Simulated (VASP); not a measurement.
# Hf2N (P4_2/mnm) in VASP: single point with r2SCAN

Aim: the single point of Hf2N with r2SCAN.

Everything below comes from runs of VASP 6.6.1. Logs are shortened: lines on timing, memory, paths and dates and some standing lists are left out, and cuts for length are marked.

## Step 1: The cell of the first run

It takes space group P4_2/mnm (No. 136, tetragonal). The conventional cell has a = 5.325 Å, b = 5.325 Å, c = 3.250 Å, α = 90.00°, β = 90.00°, γ = 90.00°. Within 2.9 Å of Hf (site symmetry m2m) lie 3 N at 2.23 to 2.24 Å. N (site symmetry mmm) has 6 Hf at 2.23 to 2.24 Å within 2.9 Å.

## Step 2: Single point, r2SCAN

The input, POSCAR:

```
Hf2N
1.0
    5.3251070796      0.0000000000      0.0000000000
    0.0000000000      5.3251070796      0.0000000000
    0.0000000000      0.0000000000      3.2499869523
Hf N
4 2
Direct
    0.2954865868      0.2954865868      0.0000000000
    0.7045134132      0.7045134132      0.0000000000
    0.7954865868      0.2045134132      0.5000000000
    0.2045134132      0.7954865868      0.5000000000
    0.0000000000      0.0000000000      0.0000000000
    0.5000000000      0.5000000000      0.5000000000
```

The input, INCAR.step1:

```
  ALGO = Normal
  EDIFF = 1E-4
  ENCUT = 520
  GGA = PE
  ISMEAR = 0
  LASPH = True
  LCHARG = False
  LREAL = False
  LWAVE = True
  NBANDS = 34
  NELM = 60
  PREC = Accurate
  SIGMA = 0.1
```

The input, INCAR.step2:

```
  ALGO = Normal
  EDIFF = 1E-6
  ENCUT = 520
  ISIF = 2
  ISMEAR = 0
  ISTART = 1
  LASPH = True
  LCHARG = True
  LELF = True
  LMIXTAU = True
  LREAL = False
  LVHAR = True
  LWAVE = False
  METAGGA = R2SCAN
  NBANDS = 34
  NELM = 60
  PREC = Accurate
  SIGMA = 0.1
```

The input, KPOINTS:

```
k-points
0
Gamma
  8 8 12
```

Potentials or basis: VASP PAW PBE potentials, release 64 (Hf_pv, N).

On the command line:

```sh
> cat potpaw_PBE.64/Hf_pv/POTCAR potpaw_PBE.64/N/POTCAR > POTCAR
> cp INCAR.step1 INCAR
> mpirun -np 1 vasp_std > vasp.out
> cp INCAR.step2 INCAR
> mpirun -np 1 vasp_std > vasp.out
```

OUTCAR:

```text
EDIFF = 1E-6
   ENCUT = 520
   ISIF = 2
   ISMEAR = 0
   ISTART = 1
   LASPH = True
   LREAL = False
   METAGGA = R2SCAN
   NELM = 60
   PREC = Accurate

 ion  position               nearest neighbor table
   1  0.295  0.295  0.000-   5 2.23   6 2.24   6 2.24   2 3.08   4 3.16   3 3.16   4 3.16   3 3.16
                             4 3.16   4 3.16   3 3.16   3 3.16   2 3.83   2 3.83
   2  0.705  0.705  0.000-   5 2.23   6 2.24   6 2.24   1 3.08   4 3.16   3 3.16   4 3.16   3 3.16
                             3 3.16   3 3.16   4 3.16   4 3.16   1 3.83   1 3.83
   3  0.795  0.205  0.500-   6 2.23   5 2.24   5 2.24   4 3.08   1 3.16   1 3.16   2 3.16   2 3.16
                             2 3.16   2 3.16   1 3.16   1 3.16   4 3.83   4 3.83
   4  0.205  0.795  0.500-   6 2.23   5 2.24   5 2.24   3 3.08   1 3.16   1 3.16   2 3.16   2 3.16
                             1 3.16   1 3.16   2 3.16   2 3.16   3 3.83   3 3.83
   5  0.000  0.000  0.000-   1 2.23   2 2.23   3 2.24   4 2.24   3 2.24   4 2.24
   6  0.500  0.500  0.500-   3 2.23   4 2.23   1 2.24   2 2.24   1 2.24   2 2.24

  LATTYP: Found a simple tetragonal cell.
 ALAT       =     5.3251070796
 C/A-ratio  =     0.6103139155

  Lattice vectors:

 A1 = (   5.3251070796,   0.0000000000,   0.0000000000)
 A2 = (   0.0000000000,   5.3251070796,   0.0000000000)
 A3 = (   0.0000000000,   0.0000000000,   3.2499869523)

Analysis of symmetry for initial positions (statically):
=====================================================================
 Subroutine PRICEL returns:
 Original cell was already a primitive cell.

 Routine SETGRP: Setting up the symmetry group for a
 simple tetragonal supercell.

 Subroutine GETGRP returns: Found 16 space group operations
 (whereof  8 operations were pure point group operations)
 out of a pool of 16 trial point group operations.

The static configuration has the point symmetry D_2h.
 The point group associated with its full space group is D_4h.

Analysis of symmetry for dynamics (positions and initial velocities):
=====================================================================
 Subroutine PRICEL returns:
 Original cell was already a primitive cell.

 Routine SETGRP: Setting up the symmetry group for a
 simple tetragonal supercell.

 Subroutine GETGRP returns: Found 16 space group operations
 (whereof  8 operations were pure point group operations)
 out of a pool of 16 trial point group operations.

The dynamic configuration has the point symmetry D_2h.
 The point group associated with its full space group is D_4h.

 Subroutine INISYM returns: Found 16 space group operations
 (whereof  8 operations are pure point group operations),
 and found     1 'primitive' translations

----------------------------------------------------------------------------------------

                                     Primitive cell

  volume of cell :      92.1591

  direct lattice vectors                    reciprocal lattice vectors
     5.325107080  0.000000000  0.000000000     0.187789651  0.000000000  0.000000000
     0.000000000  5.325107080  0.000000000     0.000000000  0.187789651  0.000000000
     0.000000000  0.000000000  3.249986952     0.000000000  0.000000000  0.307693543

  length of vectors
     5.325107080  5.325107080  3.249986952     0.187789651  0.187789651  0.307693543

  position of ions in fractional coordinates (direct lattice)
     0.295486587  0.295486587  0.000000000
     0.704513413  0.704513413  0.000000000
     0.795486587  0.204513413  0.500000000
     0.204513413  0.795486587  0.500000000
     0.000000000  0.000000000  0.000000000
     0.500000000  0.500000000  0.500000000

  ion indices of the primitive-cell ions
   primitive index   ion index
                 1           1
                 2           2
                 3           3
                 4           4
                 5           5
                 6           6

----------------------------------------------------------------------------------------

 KPOINTS: k-points

Automatic generation of k-mesh.
 Grid dimensions read from file:
 generate k-points for:    8    8   12

 Generating k-lattice:

  Cartesian coordinates                     Fractional coordinates (reciprocal lattice)
     0.023473706  0.000000000  0.000000000     0.125000000  0.000000000  0.000000000
     0.000000000  0.023473706  0.000000000     0.000000000  0.125000000  0.000000000
     0.000000000  0.000000000  0.025641129     0.000000000  0.000000000  0.083333333

  Length of vectors
     0.023473706  0.023473706  0.025641129

  Shift w.r.t. Gamma in fractional coordinates (k-lattice)
     0.000000000  0.000000000  0.000000000

 Subroutine IBZKPT returns following result:
 ===========================================

 Found    105 irreducible k-points:

 Following reciprocal coordinates:
            Coordinates               Weight
  0.000000  0.000000  0.000000      1.000000
  0.125000  0.000000  0.000000      4.000000
  0.250000  0.000000  0.000000      4.000000
  0.375000  0.000000  0.000000      4.000000
  0.500000  0.000000  0.000000      2.000000
  0.125000  0.125000  0.000000      4.000000
[... 16 lines left out ...]
  0.375000  0.125000  0.083333     16.000000
  0.500000  0.125000  0.083333      8.000000
 [... further k-points ...]
   k-points           NKPTS =    105   k-points in BZ     NKDIM =    105   number of bands    NBANDS=     34
   number of dos      NEDOS =    301   number of ions     NIONS =      6
   total plane-waves  NPLWV =  38400
   dimension x,y,z NGX =    40 NGY =   40 NGZ =   24
   dimension x,y,z NGXF=    80 NGYF=   80 NGZF=   48
   ions per type =               4   2
   NGX,Y,Z   is equivalent  to a cutoff of  12.49, 12.49, 12.28 a.u.
   NGXF,Y,Z  is equivalent  to a cutoff of  24.98, 24.98, 24.55 a.u.
 SYSTEM =  unknown system
   PREC   = accura    normal or accurate (medium, high low for compatibility)
   ISTART =      1    job   : 0-new  1-cont  2-samecut
   ICHARG =      0    charge: 1-file 2-atom 10-const
   ISPIN  =      1    spin polarized calculation?
   LNONCOLLINEAR =      F non collinear calculations
   LSORBIT =      F    spin-orbit coupling
   LASPH  =      T    aspherical Exc in radial PAW
   ENCUT  =  520.0 eV  38.22 Ry    6.18 a.u.   9.90  9.90  6.04*2*pi/ulx,y,z
   NELM   =     60;   NELMIN=  2; NELMDL=  0     # of ELM steps
   EDIFF  = 0.1E-05   stopping-criterion for ELM
   LREAL  =      F    real-space projection
   EDIFFG = 0.1E-04   stopping-criterion for IOM
   NSW    =      0    number of steps for IOM
   IBRION =     -1    ionic relax: 0-MD 1-quasi-New 2-CG
   NFREE  =      0    steps in history (QN), initial steepest desc. (CG)
   ISIF   =      2    stress and relaxation
   ISYM   =      2    0-nonsym 1-usesym 2-fastsym
   POTIM  = 0.5000    time-step for ionic-motion
   TEBEG  =    0.0;   TEEND  =   0.0 temperature during run
   PSTRESS=    0.0 pullay stress
   NELECT =      50.0000    total number of electrons
   NUPDOWN=      -1.0000    fix difference up-down
   EMIN   =  10.00;   EMAX   =-10.00  energy-range for DOS
   EFERMI =   0.00;   METHOD = LEGACY
   ISMEAR =     0;   SIGMA  =   0.10  broadening in eV -4-tet -1-fermi 0-gaus
   EFERMI_NEDOS =   21; number of points for ismear=-14 and -15
   IALGO  =     38    algorithm
   IMIX   =      4    mixing-type and parameters
     AMIX     =   0.40;   BMIX     =  1.00
     AMIX_MAG =   1.60;   BMIX_MAG =  1.00
  volume/ion in A,a.u.               =      15.36       103.65
  Fermi-wavevector in a.u.,A,eV,Ry     =   1.335218  2.523195 24.256550  1.782806
  Thomas-Fermi vector in A             =   2.463939
   LORBIT       =      0    0 simple, 1 ext, 2 COOP (PROOUT), +10 PAW based schemes
   METAGGA = R2SCAN    functional components
   LHFCALC =     F    Hartree Fock is set to
   AEXX    =    0.0000 exact exchange contribution
   IVDW    =     0    specifies the selected vdW correction
   LEPSILON=     F    determine dielectric tensor
   LRPA    =     F    only Hartree local field effects (RPA)
 non-spin polarized calculation
 Gauss-broadening in eV      SIGMA  =   0.10
  energy-cutoff  :      520.00
  volume of cell :       92.16
 maximum number of plane-waves:      2504
 NGX is ok and might be reduce to    40

 number of electron      50.0000008 magnetization

 Free energy of the ion-electron system (eV)
  ---------------------------------------------------
  ext. energy  EPLUGINS =         0.00000000
  ---------------------------------------------------
  free energy    TOTEN  =      -207.33016462 eV

  energy without entropy =     -207.31819560  energy(sigma->0) =     -207.32418011

 E-fermi :   5.9011     XC(G=0): -12.8141

 val. band max:        5.8875895506   @ k =   0.2500   0.0000   0.0000
 cond. band min:       5.9050596596   @ k =   0.5000   0.0000   0.2500
 fundamental gap:      0.0174701090
 Fermi energy:         5.9010773744

 k-point     1 :       0.0000    0.0000    0.0000
  band No.  band energies     occupation
      1     -26.5406      2.00000
      2     -26.0726      2.00000
      3     -25.9941      2.00000
      4     -25.9941      2.00000
      5     -25.7628      2.00000
      6     -25.6166      2.00000
[... 26 lines left out ...]
     33       9.2604      0.00000
     34       9.2604      0.00000

 k-point     2 :       0.1250    0.0000    0.0000
  band No.  band energies     occupation
      1     -26.5185      2.00000
      2     -26.0650      2.00000
      3     -26.0185      2.00000
      4     -25.9644      2.00000
      5     -25.7547      2.00000
      6     -25.6137      2.00000
[... 26 lines left out ...]
     33       9.2298      0.00000
     34       9.5638      0.00000
[... 775 lines left out ...]
     33      10.0584      0.00000
     34      10.6146      0.00000

 k-point    24 :       0.5000    0.1250    0.0833
  band No.  band energies     occupation
      1     -26.2402      2.00000
      2     -26.2402      2.00000
      3     -25.8479      2.00000
      4     -25.8479      2.00000
      5     -25.7465      2.00000
      6     -25.7465      2.00000
[... 26 lines left out ...]
     33      10.1266      0.00000
     34      10.1266      0.00000

 [... further k-points ...]

------------------------ aborting loop because EDIFF is reached ----------------------------------------

  FORCE on cell =-STRESS in cart. coord.  units (eV):
  Direction    XX          YY          ZZ          XY          YZ          ZX
  --------------------------------------------------------------------------------------
  -------------------------------------------------------------------------------------
  Total       -0.8204169     -0.8204169     -0.9213517      0.0000000      0.0000000      0.0000000
  in kB      -14.2628682    -14.2628682    -16.0176102      0.0000000      0.0000000      0.0000000
  external PRESSURE =     -14.8477822 kB  Pullay stress =       0.0000000 kB

 VOLUME and BASIS-vectors are now :
 -----------------------------------------------------------------------------
  energy-cutoff  :      520.00
  volume of cell :       92.16
      direct lattice vectors                 reciprocal lattice vectors
     5.325107080  0.000000000  0.000000000     0.187789651  0.000000000  0.000000000
     0.000000000  5.325107080  0.000000000     0.000000000  0.187789651  0.000000000
     0.000000000  0.000000000  3.249986952     0.000000000  0.000000000  0.307693543

 POSITION                                       TOTAL-FORCE (eV/Angst)
 -----------------------------------------------------------------------------------
      1.57350      1.57350      0.00000         0.010682      0.010682      0.000000
      3.75161      3.75161      0.00000        -0.010682     -0.010682     -0.000000
      4.23605      1.08906      1.62499         0.010682     -0.010682     -0.000000
      1.08906      4.23605      1.62499        -0.010682      0.010682     -0.000000
      0.00000      0.00000      0.00000         0.000000      0.000000     -0.000000
      2.66255      2.66255      1.62499         0.000000      0.000000     -0.000000
 -----------------------------------------------------------------------------------
    total drift:                               -0.000000      0.000000      0.000000

  FREE ENERGIE OF THE ION-ELECTRON SYSTEM (eV)
  ---------------------------------------------------
  free  energy   TOTEN  =      -207.3301646168 eV

  energy  without entropy=     -207.3181956005  energy(sigma->0) =     -207.32418011
```

Run time: 5.6 min. Hardware: 1 thread of Intel Xeon 6975P-C (Granite Rapids), shared host; peak memory 0.38 GiB.

What came out:

| Quantity | Value |
| --- | --- |
| Free energy | -207.3302 eV |
| Pressure | -1.5 GPa |
| Largest force | 0.015 eV/Å |
| Band gap on the k mesh | zero (bands 25 and 26 overlap by 2.75 eV) |

Forces on the atoms (eV/Å):
```
Hf   0.011  0.011  0.000
Hf  -0.011 -0.011  0.000
Hf   0.011 -0.011  0.000
Hf  -0.011  0.011  0.000
N    0.000  0.000  0.000
N    0.000  0.000  0.000
```

Stress tensor (GPa, compression positive):
```
-1.43  0.00  0.00
 0.00 -1.43  0.00
 0.00  0.00 -1.60
```

Caveat: the PAW data sets were made with another functional, which shifts forces and pressure a little; spin-orbit coupling is left out, which moves the levels of the heavy elements.
